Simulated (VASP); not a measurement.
A run of VASP 6.6.1:

The input INCAR:

```
SYSTEM = CdF2
ALGO     = Normal         ! electronic algorithm
EDIFF    = 1E-6           ! SCF threshold, eV
ENCUT    = 600            ! plane-wave cutoff, eV
GGA      = PE             ! functional
GGA_COMPAT= .False.      
ISIF     = 2              ! what is computed and relaxed
ISMEAR   = 0              ! smearing method
LASPH    = .True.         ! aspherical terms in the spheres
LCHARG   = .True.         ! write CHGCAR
LELF     = .True.         ! ELF
LREAL    = .False.        ! projectors in reciprocal space
LVHAR    = .True.       
LWAVE    = .False.        ! write WAVECAR
NBANDS   = 20             ! bands
NELM     = 120            ! most SCF steps
PREC     = Accurate       ! precision mode
SIGMA    = 0.02           ! smearing width, eV
```

Contents of KPOINTS:

```
k-points
0
Gamma
  8 8 8
  0 0 0
```

The input POSCAR:

```
CdF2
1.0
    0.0000000000      2.7406462512      2.7406462512
    2.7406462512      0.0000000000      2.7406462512
    2.7406462512      2.7406462512      0.0000000000
Cd F
1 2
Direct
    0.0000000000      0.0000000000      0.0000000000
    0.2500000000      0.2500000000      0.2500000000
    0.7500000000      0.7500000000      0.7500000000
```

Potentials or basis: VASP PAW PBE potentials, release 64 (Cd, F).

The run is started by

```console
$ cat potpaw_PBE.64/Cd/POTCAR potpaw_PBE.64/F/POTCAR > POTCAR
$ mpirun -np 1 vasp_std > vasp.out
```

Hardware: 1 thread of Intel(R) Xeon(R) Processor (Emerald Rapids), on a shared host.

Q: How long does it take, and how much memory?

A: Wall time 19 s on 1 thread of Intel(R) Xeon(R) Processor (Emerald Rapids) (shared host), peak memory 0.19 GiB. Counts: scf iterations 14, k points 29.
